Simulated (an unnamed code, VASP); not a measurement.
# Two plane-wave programs on SnO2

```xyz
12
Lattice="0.0000 4.5221 4.5221 4.5221 0.0000 4.5221 4.5221 4.5221 0.0000" Properties=species:S:1:pos:R:3 pbc="T T T"
Sn    1.1305    3.3916    3.3916
Sn    3.3916    1.1305    3.3916
Sn    3.3916    3.3916    1.1305
Sn    1.1305    1.1305    1.1305
O     8.0588    5.5074    5.5074
O     5.5074    8.0588    5.5074
O     5.5074    5.5074    8.0588
O     8.0588    8.0588    8.0588
O     3.2464    5.7978    5.7978
O     5.7978    3.2464    5.7978
O     5.7978    5.7978    3.2464
O     3.2464    3.2464    3.2464
```

Alike in both runs: functional PBE; k mesh 6 × 6 × 6; occupations gaussian, width 0.02 eV; no spin polarisation.

The unnamed code relaxed the structure, and its values are those at the end. VASP's run is a single point on that final structure, the one shown.

|  | VASP | unnamed code |
| --- | --- | --- |
| version | VASP 6.6.1 | unnamed code |
| potentials or method | VASP PAW PBE potentials, release 64 (Sn_d, O), cutoff 520 eV | scalar-relativistic, plane waves, PAW |
| valence electrons in the cell | 104 | 104 |

|  | VASP | unnamed code | unnamed code less VASP |
| --- | --- | --- | --- |
| gap on the k mesh at the Fermi level (eV) | 1.83 | 1.85 | +0.027 |
| least direct gap on the mesh (eV) | 1.83 | 1.85 | +0.027 |
| pressure (GPa) | 0.6 | 0.0 | -0.52 |
| rms of the force components (eV/Å) | 0.027 | 0.002 | -0.0256 |

With one functional, cell and mesh, what is left measures potentials, basis and numerics.

How long it took:

|  | unnamed code | VASP |
| --- | --- | --- |
| wall time | 21 s | not given |
| run on | 2 threads | 1 core |
| processor | Arm Neoverse V2 | AMD EPYC 7R13 (Zen 3) |
| launch command | `dft run input.yaml --threads 2 --pin off --max-ram 5120MiB --backend cpu --events-out ev --progress --plain --runs-dir out` | `mpirun -np 1 vasp_std > vasp.out` |

Each time is that of a single run on a host shared with other jobs, which can slow it. The unnamed code's time covers its whole relaxation, of 4 steps. The unnamed code was a development build. These times show the scale of the cost.
